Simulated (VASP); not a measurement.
# LaGa2 (AlB2 type) (P6/mmm) in VASP: electric field gradients with LDA

Aim: the electric field gradients of LaGa2 (AlB2 type) with LDA.

Everything below comes from runs of VASP 6.6.1. Logs are shortened: lines on timing, memory, paths and dates and some standing lists are left out, and cuts for length are marked.

## (1) The cell of the first run

It takes space group P6/mmm (No. 191, hexagonal). Conventional cell: a = 4.226 Å, b = 4.226 Å, c = 4.346 Å, α = 90.00°, β = 90.00°, γ = 120.00°. Within 4.4 Å of La (site symmetry 6/mmm) lie 12 Ga at 3.27 Å and 8 La at 4.23 to 4.35 Å. Within 3.3 Å of Ga (site symmetry -6m2) lie 3 Ga at 2.44 Å and 6 La at 3.27 Å.

## (2) Electric field gradients, LDA

INCAR reads:

```
  PREC = Accurate
  ENCUT = 400
  EDIFF = 1E-8
  ISMEAR = -1
  SIGMA = 0.08
  LREAL = False
  LASPH = True
  NELM = 200
  ALGO = Normal
  ISIF = 2
  LWAVE = False
  LCHARG = False
  LEFG = True
  NBANDS = 26
  GGA_COMPAT = False
  LMAXMIX = 6
```

KPOINTS reads:

```
Automatic mesh
0
Gamma
  10 10 8
```

POSCAR reads:

```
LaGa2
1.0
    4.2257542717      0.0000000000      0.0000000000
   -2.1128771358      3.6596105494      0.0000000000
    0.0000000000      0.0000000000      4.3460024019
La Ga
1 2
Direct
    0.0000000000      0.0000000000      0.0000000000
    0.3333333333      0.6666666667      0.5000000000
    0.6666666667      0.3333333333      0.5000000000
```

Potentials or basis: VASP PAW LDA potentials, release 64 (La, Ga_d).

The run is started by

```sh
$ cat potpaw_LDA.64/La/POTCAR potpaw_LDA.64/Ga_d/POTCAR > POTCAR
$ mpirun -np 1 vasp_std > vasp.out
```

OUTCAR:

```text
PREC = Accurate
   ENCUT = 400
   EDIFF = 1E-8
   ISMEAR = -1
   LREAL = False
   LASPH = True
   NELM = 200
   ISIF = 2

 ion  position               nearest neighbor table
   1  0.000  0.000  0.000-   2 3.27   3 3.27   2 3.27   3 3.27   2 3.27   2 3.27   3 3.27   3 3.27
                             3 3.27   3 3.27   2 3.27   2 3.27
   2  0.333  0.667  0.500-   3 2.44   3 2.44   3 2.44   1 3.27   1 3.27   1 3.27   1 3.27   1 3.27
                             1 3.27
   3  0.667  0.333  0.500-   2 2.44   2 2.44   2 2.44   1 3.27   1 3.27   1 3.27   1 3.27   1 3.27
                             1 3.27

  LATTYP: Found a hexagonal cell.
 ALAT       =     4.2257542717
 C/A-ratio  =     1.0284560158

  Lattice vectors:

 A1 = (   4.2257542717,   0.0000000000,   0.0000000000)
 A2 = (  -2.1128771358,   3.6596105494,   0.0000000000)
 A3 = (   0.0000000000,   0.0000000000,   4.3460024019)

Analysis of symmetry for initial positions (statically):
=====================================================================
 Subroutine PRICEL returns:
 Original cell was already a primitive cell.

 Routine SETGRP: Setting up the symmetry group for a
 hexagonal supercell.

 Subroutine GETGRP returns: Found 24 space group operations
 (whereof 24 operations were pure point group operations)
 out of a pool of 24 trial point group operations.

The static configuration has the point symmetry D_6h.

Analysis of symmetry for dynamics (positions and initial velocities):
=====================================================================
 Subroutine PRICEL returns:
 Original cell was already a primitive cell.

 Routine SETGRP: Setting up the symmetry group for a
 hexagonal supercell.

 Subroutine GETGRP returns: Found 24 space group operations
 (whereof 24 operations were pure point group operations)
 out of a pool of 24 trial point group operations.

The dynamic configuration has the point symmetry D_6h.

 Subroutine INISYM returns: Found 24 space group operations
 (whereof 24 operations are pure point group operations),
 and found     1 'primitive' translations

----------------------------------------------------------------------------------------

                                     Primitive cell

  volume of cell :      67.2093

  direct lattice vectors                    reciprocal lattice vectors
     4.225754272  0.000000000  0.000000000     0.236644143  0.136626560  0.000000000
    -2.112877136  3.659610549  0.000000000     0.000000000  0.273253120  0.000000000
     0.000000000  0.000000000  4.346002402     0.000000000  0.000000000  0.230096513

  length of vectors
     4.225754272  4.225754272  4.346002402     0.273253120  0.273253120  0.230096513

  position of ions in fractional coordinates (direct lattice)
     0.000000000  0.000000000  0.000000000
     0.333333333  0.666666667  0.500000000
     0.666666667  0.333333333  0.500000000

  ion indices of the primitive-cell ions
   primitive index   ion index
                 1           1
                 2           2
                 3           3

----------------------------------------------------------------------------------------

 KPOINTS: Automatic mesh

Automatic generation of k-mesh.
 Grid dimensions read from file:
 generate k-points for:   10   10    8

 Generating k-lattice:

  Cartesian coordinates                     Fractional coordinates (reciprocal lattice)
     0.023664414  0.013662656  0.000000000     0.100000000  0.000000000  0.000000000
     0.000000000  0.027325312  0.000000000     0.000000000  0.100000000  0.000000000
     0.000000000  0.000000000  0.028762064     0.000000000  0.000000000  0.125000000

  Length of vectors
     0.027325312  0.027325312  0.028762064

  Shift w.r.t. Gamma in fractional coordinates (k-lattice)
     0.000000000  0.000000000  0.000000000

 Subroutine IBZKPT returns following result:
 ===========================================

 Found     70 irreducible k-points:

 Following reciprocal coordinates:
            Coordinates               Weight
  0.000000  0.000000  0.000000      1.000000
  0.100000  0.000000  0.000000      6.000000
  0.200000  0.000000  0.000000      6.000000
  0.300000  0.000000  0.000000      6.000000
  0.400000  0.000000  0.000000      6.000000
  0.500000  0.000000  0.000000      3.000000
[... 16 lines left out ...]
  0.300000  0.100000  0.125000     24.000000
  0.400000  0.100000  0.125000     24.000000
 [... further k-points ...]
   k-points           NKPTS =     70   k-points in BZ     NKDIM =     70   number of bands    NBANDS=     26
   number of dos      NEDOS =    301   number of ions     NIONS =      3
   total plane-waves  NPLWV =  21952
   dimension x,y,z NGX =    28 NGY =   28 NGZ =   28
   dimension x,y,z NGXF=    56 NGYF=   56 NGZF=   56
   ions per type =               1   2
   NGX,Y,Z   is equivalent  to a cutoff of  11.02, 11.02, 10.71 a.u.
   NGXF,Y,Z  is equivalent  to a cutoff of  22.03, 22.03, 21.42 a.u.
 SYSTEM =  unknown system
   PREC   = accura    normal or accurate (medium, high low for compatibility)
   ISTART =      0    job   : 0-new  1-cont  2-samecut
   ICHARG =      2    charge: 1-file 2-atom 10-const
   ISPIN  =      1    spin polarized calculation?
   LNONCOLLINEAR =      F non collinear calculations
   LSORBIT =      F    spin-orbit coupling
   LASPH  =      T    aspherical Exc in radial PAW
   ENCUT  =  400.0 eV  29.40 Ry    5.42 a.u.   6.89  6.89  7.09*2*pi/ulx,y,z
   NELM   =    200;   NELMIN=  2; NELMDL= -5     # of ELM steps
   EDIFF  = 0.1E-07   stopping-criterion for ELM
   LREAL  =      F    real-space projection
   EDIFFG = 0.1E-06   stopping-criterion for IOM
   NSW    =      0    number of steps for IOM
   IBRION =     -1    ionic relax: 0-MD 1-quasi-New 2-CG
   NFREE  =      0    steps in history (QN), initial steepest desc. (CG)
   ISIF   =      2    stress and relaxation
   ISYM   =      2    0-nonsym 1-usesym 2-fastsym
   POTIM  = 0.5000    time-step for ionic-motion
   TEBEG  =    0.0;   TEEND  =   0.0 temperature during run
   PSTRESS=    0.0 pullay stress
   NELECT =      37.0000    total number of electrons
   NUPDOWN=      -1.0000    fix difference up-down
   EMIN   =  10.00;   EMAX   =-10.00  energy-range for DOS
   EFERMI =   0.00;   METHOD = LEGACY
   ISMEAR =    -1;   SIGMA  =   0.08  broadening in eV -4-tet -1-fermi 0-gaus
   EFERMI_NEDOS =   21; number of points for ismear=-14 and -15
   IALGO  =     38    algorithm
   IMIX   =      4    mixing-type and parameters
     AMIX     =   0.40;   BMIX     =  1.00
     AMIX_MAG =   1.60;   BMIX_MAG =  1.00
  volume/ion in A,a.u.               =      22.40       151.18
  Fermi-wavevector in a.u.,A,eV,Ry     =   1.341732  2.535505 24.493810  1.800244
  Thomas-Fermi vector in A             =   2.469942
   LORBIT       =      0    0 simple, 1 ext, 2 COOP (PROOUT), +10 PAW based schemes
   GGA     = CA    functional components
   LHFCALC =     F    Hartree Fock is set to
   AEXX    =    0.0000 exact exchange contribution
   IVDW    =     0    specifies the selected vdW correction
   LEPSILON=     F    determine dielectric tensor
   LRPA    =     F    only Hartree local field effects (RPA)
 non-spin polarized calculation
  energy-cutoff  :      400.00
  volume of cell :       67.21
 maximum number of plane-waves:      1236
 NGX is ok and might be reduce to    28

 number of electron      37.0000069 magnetization

 Free energy of the ion-electron system (eV)
  ---------------------------------------------------
  ext. energy  EPLUGINS =         0.00000000
  ---------------------------------------------------
  free energy    TOTEN  =       -14.98225661 eV

  energy without entropy =      -14.94498331  energy(sigma->0) =      -14.96361996

 E-fermi :   6.9232     XC(G=0): -10.9964

 val. band max:        6.9031994223   @ k =   0.1000   0.1000   0.0000
 cond. band min:       6.9432394809   @ k =   0.3000   0.3000   0.1250
 fundamental gap:      0.0400400586
 Fermi energy:         6.9232208989

 k-point     1 :       0.0000    0.0000    0.0000
  band No.  band energies     occupation
      1     -25.2371      2.00000
      2      -9.0338      2.00000
      3      -8.8360      2.00000
      4      -8.8360      2.00000
      5      -7.7237      2.00000
      6      -7.6470      2.00000
[... 18 lines left out ...]
     25       9.3992      0.00000
     26       9.7185      0.00000

 k-point     2 :       0.1000    0.0000    0.0000
  band No.  band energies     occupation
      1     -25.2338      2.00000
      2      -9.0333      2.00000
      3      -8.8849      2.00000
      4      -8.8431      2.00000
      5      -7.7250      2.00000
      6      -7.6730      2.00000
[... 18 lines left out ...]
     25       9.3984      0.00000
     26       9.5587      0.00000

 k-point     3 :       0.2000    0.0000    0.0000
  band No.  band energies     occupation
      1     -25.2252      2.00000
      2      -9.0324      2.00000
      3      -9.0083      2.00000
      4      -8.8618      2.00000
      5      -7.7499      2.00000
      6      -7.7242      2.00000
[... 18 lines left out ...]
     25       9.4119      0.00000
     26       9.4147      0.00000

 k-point     4 :       0.3000    0.0000    0.0000
  band No.  band energies     occupation
      1     -25.2145      2.00000
      2      -9.1527      2.00000
      3      -9.0325      2.00000
      4      -8.8851      2.00000
      5      -7.7990      2.00000
      6      -7.7714      2.00000
[... 18 lines left out ...]
     25       9.3447      0.00000
     26       9.4791      0.00000
[... 496 lines left out ...]
      1     -25.2162      2.00000
      2      -9.1027      2.00000
      3      -9.0604      2.00000
      4      -8.8904      2.00000
      5      -7.7980      2.00000
      6      -7.7330      2.00000
[... 18 lines left out ...]
     25       9.3413      0.00000
     26       9.4697      0.00000

 k-point    23 :       0.3000    0.1000    0.1250
  band No.  band energies     occupation
      1     -25.2066      2.00000
      2      -9.2003      2.00000
      3      -9.0719      2.00000
      4      -8.9235      2.00000
      5      -7.8442      2.00000
      6      -7.7654      2.00000
[... 18 lines left out ...]
     25       9.3075      0.00000
     26       9.4395      0.00000

 k-point    24 :       0.4000    0.1000    0.1250
  band No.  band energies     occupation
      1     -25.2007      2.00000
      2      -9.2675      2.00000
      3      -9.0704      2.00000
      4      -8.9440      2.00000
      5      -7.8701      2.00000
      6      -7.7832      2.00000
[... 18 lines left out ...]
     25       9.2989      0.00000
     26       9.3937      0.00000

 [... further k-points ...]

------------------------ aborting loop because EDIFF is reached ----------------------------------------

  FORCE on cell =-STRESS in cart. coord.  units (eV):
  Direction    XX          YY          ZZ          XY          YZ          ZX
  --------------------------------------------------------------------------------------
  -------------------------------------------------------------------------------------
  Total       -0.0270224     -0.0270224     -0.0895563     -0.0000000     -0.0000000      0.0000000
  in kB       -0.6441768     -0.6441768     -2.1349014     -0.0000000     -0.0000000      0.0000000
  external PRESSURE =      -1.1410850 kB  Pullay stress =       0.0000000 kB

 VOLUME and BASIS-vectors are now :
 -----------------------------------------------------------------------------
  energy-cutoff  :      400.00
  volume of cell :       67.21
      direct lattice vectors                 reciprocal lattice vectors
     4.225754272  0.000000000  0.000000000     0.236644143  0.136626560  0.000000000
    -2.112877136  3.659610549  0.000000000     0.000000000  0.273253120  0.000000000
     0.000000000  0.000000000  4.346002402     0.000000000  0.000000000  0.230096513

 POSITION                                       TOTAL-FORCE (eV/Angst)
 -----------------------------------------------------------------------------------
      0.00000      0.00000      0.00000         0.000000      0.000000      0.000000
     -0.00000      2.43974      2.17300        -0.000000      0.000000     -0.000000
      2.11288      1.21987      2.17300         0.000000      0.000000      0.000000
 -----------------------------------------------------------------------------------
    total drift:                               -0.000000      0.000000     -0.000000

  FREE ENERGIE OF THE ION-ELECTRON SYSTEM (eV)
  ---------------------------------------------------
  free  energy   TOTEN  =       -14.9822566054 eV

  energy  without entropy=      -14.9449833133  energy(sigma->0) =      -14.96361996

 Electric field gradients (V/A^2)
---------------------------------------------------------------------
 ion       V_xx      V_yy      V_zz      V_xy      V_xz      V_yz
---------------------------------------------------------------------
   1     -17.972   -17.973    35.945    -0.000    -0.000     0.000
   2      -1.488    -1.486     2.974     0.001     0.000    -0.000
   3      -1.488    -1.486     2.974     0.001     0.000    -0.000
---------------------------------------------------------------------

 Electric field gradients after diagonalization (V/A^2)
 (convention: |V_zz| > |V_xx| > |V_yy|)
----------------------------------------------------------------------
 ion       V_xx      V_yy      V_zz     asymmetry (V_yy - V_xx)/ V_zz
----------------------------------------------------------------------
   1     -17.973   -17.972    35.945       0.000
   2      -1.489    -1.485     2.974       0.001
   3      -1.489    -1.485     2.974       0.001
----------------------------------------------------------------------

           NMR quadrupolar parameters

 Cq : quadrupolar parameter    Cq=e*Q*V_zz/h
 eta: asymmetry parameters     (V_yy - V_xx)/ V_zz
 Q  : nuclear electric quadrupole moment in mb (millibarn)
----------------------------------------------------------------------
 ion       Cq(MHz)       eta       Q (mb)
----------------------------------------------------------------------
   1       0.087       0.000       1.000
   2       0.007       0.001       1.000
   3       0.007       0.001       1.000
----------------------------------------------------------------------
```

It took 76 s on 1 thread of Intel Xeon Platinum 8375C at 2.90GHz (Ice Lake), shared host; peak memory 0.21 GiB.

What came out:

```yaml
Free_energy: -14.9823 eV
Pressure: -0.1 GPa
Band_gap_on_the_k_mesh: zero (an odd number of electrons rules out a gap without spin polarisation)
Largest_electric_field_gradient_by_atom: La +35.9; Ga +3.0 V/Å²
```

Electric field gradients, principal values (V/Å²):
```csv
atom,least,middle,greatest (by size)
1 La,-17.972,-17.973,35.945
2 Ga,-1.485,-1.489,2.974
3 Ga,-1.485,-1.489,2.974
```

Caveat: without QUAD_EFG the Cq values of the log hold for a quadrupole moment of 1 mb, not for the nuclei; spin-orbit coupling is left out, which moves the levels of the heavy elements.

The gap in the log of VASP goes by the Fermi energy; the results here count the filled bands.